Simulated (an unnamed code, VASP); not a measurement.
# Pb in VASP and in the unnamed code

The input INCAR:

```
  PREC = Accurate
  ENCUT = 520
  EDIFF = 1E-6
  ISMEAR = -1
  SIGMA = 0.1
  LREAL = False
  LASPH = True
  NELM = 80
  ALGO = Normal
  ISIF = 2
  LWAVE = False
  LCHARG = False
  NBANDS = 13
```

The input KPOINTS:

```
regular mesh
0
Gamma
  3 3 3
```

Contents of POSCAR:

```
Pb
1.0
    0.0000000000      2.4375492138      2.4375492138
    2.4375492138      0.0000000000      2.4375492138
    2.4375492138      2.4375492138      0.0000000000
Pb
1
Direct
    0.0000000000      0.0000000000      0.0000000000
```

Input for the unnamed code:

```yaml
crystal:
  lattice:
    - [0.0, 2.4375492138, 2.4375492138]
    - [2.4375492138, 0.0, 2.4375492138]
    - [2.4375492138, 2.4375492138, 0.0]
  atoms:
    - { symbol: Pb, position: [0.0, 0.0, 0.0] }
hamiltonian:
  xc: lda
  pseudopotentials:
    kind: paw
    paw:
      Pb: "pseudopotentials/Pb.paw"
basis:
  ecutwfc: 420
  fft_grid_basis: typed
kpoints:
  mp_grid: { grid: [3, 3, 3], shift: [0, 0, 0] }
magnetization:
  spin_polarized: false
scf:
  occupations: { method: fermi_dirac, width: 0.1 }
  lower_state_search: "off"
output:
  stress: true
```

Alike in both runs: task single point; functional LDA; k mesh 3 × 3 × 3; occupations fermi-dirac, width 0.1 eV; no spin polarisation.

|  | VASP | unnamed code |
| --- | --- | --- |
| version | VASP 6.6.1 | unnamed code |
| potentials or method | VASP PAW LDA potentials, release 64 (Pb_d), cutoff 520 eV | plane waves (420 eV) with PAW, scalar-relativistic |
| valence electrons in the cell | 14 | 14 |

VASP gave:

```
pressure (GPa) : -0.9
```

Problem. What did the unnamed code give for the same quantities?

Solution. Pressure (GPa): -1.0.

LDA's correlation is that of Perdew and Zunger in VASP and of Perdew and Wang (1992) in the unnamed code.

The k mesh is coarse, so the values compare programs but aren't converged. Spin-orbit coupling is off throughout.

How long it took:

- unnamed code: 0.43 s of wall time on 2 threads of an Arm Neoverse N1, started by `dft run input.yaml --threads 2 --pin off --max-ram 5120MiB --backend cpu --events-out ev --progress --plain --runs-dir out`.

Each time is that of a single run on a shared host, so it is rough. A run may also have computed things that aren't shown. The unnamed code was a development build. These times show the scale of the cost.
